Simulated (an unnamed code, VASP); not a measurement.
**Co: VASP beside the unnamed code**

```
Co
1.0
     0.00000    2.42848    2.42848
     2.42848    0.00000    2.42848
     2.42848    2.42848    0.00000
Co
2
Direct
  0.12500 0.12500 0.12500
  0.87500 0.87500 0.87500
```

Alike in both runs: task single point; functional LDA; k mesh 13 × 13 × 13; occupations fermi-dirac, width 0.1 eV; no spin polarisation.

|  | VASP | unnamed code |
| --- | --- | --- |
| version | VASP 6.6.1 | unnamed code |
| potentials or method | VASP PAW LDA potentials, release 64 (Co_sv), cutoff 600 eV | plane waves (420 eV) with PAW, scalar-relativistic |
| valence electrons in the cell | 34 | 34 |

```tsv
	VASP	unnamed code	unnamed code less VASP
pressure (GPa)	-8.5	-6.0	+2.58
```

LDA's correlation is that of Perdew and Zunger in VASP and of Perdew and Wang (1992) in the unnamed code.

Time and hardware:

- unnamed code: 1.5 s of wall time on 2 threads of an Arm Neoverse V2, started by `dft run input.yaml --threads 2 --pin off --max-ram 5120MiB --backend cpu --events-out ev --progress --plain --runs-dir out`.

Each run was timed once on a host shared with other jobs, which can slow it. A run may also have computed things that aren't shown. The unnamed code was a development build.
